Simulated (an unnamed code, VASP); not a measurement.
Two plane-wave programs on ScPt3

```
Sc Pt
1.0
     3.98424    0.00000    0.00000
     0.00000    3.98424    0.00000
     0.00000    0.00000    3.98424
Sc Pt
1 3
Direct
  0.00000 0.00000 0.00000
  0.50000 0.50000 0.00000
  0.50000 0.00000 0.50000
  0.00000 0.50000 0.50000
```

Alike in both runs: task electric field gradients; functional r2SCAN; k mesh 8 × 8 × 8; occupations fermi-dirac, width 0.03 eV; no spin polarisation.

|  | VASP | unnamed code |
| --- | --- | --- |
| version | VASP 6.6.1 | unnamed code |
| potentials or method | VASP PAW PBE potentials, release 64 (Sc_sv, Pt_sv_GW) | PAW with the unnamed code's default frozen-core files, scalar-relativistic |
| plane-wave cutoff (eV) | 470 | 500 |
| valence electrons in the cell | 65 | 65 |

VASP gave:

| Property | Result |
| --- | --- |
| size of Vzz on the site where it differs most (V/Å²) | 104.9 |

Problem. Estimate the unnamed code's values.

Solution. Size of Vzz on the site where it differs most (V/Å²): 63.2.

VASP's potentials were made for PBE, not for r2SCAN.

Neither program's run includes spin-orbit coupling.

Cost of the runs:

|  | VASP | unnamed code |
| --- | --- | --- |
| wall time | not given | 42 s |
| run on | 1 core | 1 thread |
| processor | AMD EPYC 7R13 (Zen 3) | Arm Neoverse V1 |
| launch command | `mpirun -np 1 vasp_std > vasp.out` | `dft run input.yaml --threads 1 --pin off --max-ram 4096MiB --backend cpu --events-out ev --progress --plain --runs-dir out` |

Each run was timed once on a shared host, so it is rough. A time includes anything else that the run computed. The unnamed code was a development build.
